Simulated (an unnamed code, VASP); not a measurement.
SbAs: VASP beside the unnamed code

The input INCAR:

```
SYSTEM = SbAs
PREC = Accurate
ENCUT = 400
EDIFF = 1E-6
ISMEAR = 0
SIGMA = 0.02
LREAL = .False.
LASPH = .True.
NELM = 120
ALGO = Normal
ISIF = 2
LWAVE = .False.
LCHARG = .False.
LDIPOL = .True.
IDIPOL = 3
DIPOL = 0.5 0.5 0.500
GGA = PE
IVDW = 12
NBANDS = 12
GGA_COMPAT = .False.
NELMDL = -8
```

The input KPOINTS:

```
Automatic mesh
0
Gamma
  9 9 1
  0 0 0
```

POSCAR

```
SbAs
1.0
    3.8920000000      0.0000000000      0.0000000000
   -1.9460000000      3.3705708715      0.0000000000
    0.0000000000      0.0000000000     28.0000000000
As Sb
1 1
Direct
    0.3333333333      0.6666666667      0.5174464286
    0.6666666667      0.3333333333      0.4825535714
```

Input for the unnamed code:

```yaml
crystal:
  lattice:
    - [3.892, 0.0, 0.0]
    - [-1.946, 3.3705708715, 0.0]
    - [0.0, 0.0, 28.0]
  atoms:
    - { symbol: As, position: [0.3333333333, 0.6666666667, 0.5174464286] }
    - { symbol: Sb, position: [0.6666666667, 0.3333333333, 0.4825535714] }
  periodic: [true, true, false]
basis:
  ecutwfc: 420
kpoints:
  mp_grid: { grid: [9, 9, 1] }
hamiltonian:
  xc: pbe
  dispersion: d3bj
scf:
  occupations: { method: gaussian, width: 0.02 }
output:
  forces: true
  stress: true
  eigenvalues: true
```

Alike in both runs: task single point; functional PBE; dispersion D3(BJ); k mesh 9 × 9 × 1; occupations gaussian, width 0.02 eV; no spin polarisation.

|  | VASP | unnamed code |
| --- | --- | --- |
| version | VASP 6.6.1 | unnamed code |
| potentials or method | VASP PAW PBE potentials, release 64 (As, Sb), cutoff 400 eV | scalar-relativistic, plane waves, PAW |
| valence electrons in the cell | 10 | 30 |

The unnamed code gave:

```
rms of the force components (eV/Å) : 2.719
```

Estimate VASP's values.

rms of the force components (eV/Å): 2.612.

Atom by atom the forces differ by 0.107 eV/Å (rms over components). VASP's potentials hold 10 valence electrons a cell and the unnamed code's 30, so a difference there can come from the potentials and not from the codes.

Spin-orbit coupling is off throughout.

How long it took:

- unnamed code: 7.3 s of wall time on 1 thread of an Intel Xeon Platinum 8375C (Ice Lake), started by `dft run input.yaml --threads 1 --pin off --max-ram 3072MiB --backend cpu --events-out ev --progress --plain --runs-dir out`.

Each time is that of a single run on a host shared with other jobs, which can slow it. A time includes anything else that the run computed. The unnamed code was a development build. These times show the scale of the cost.
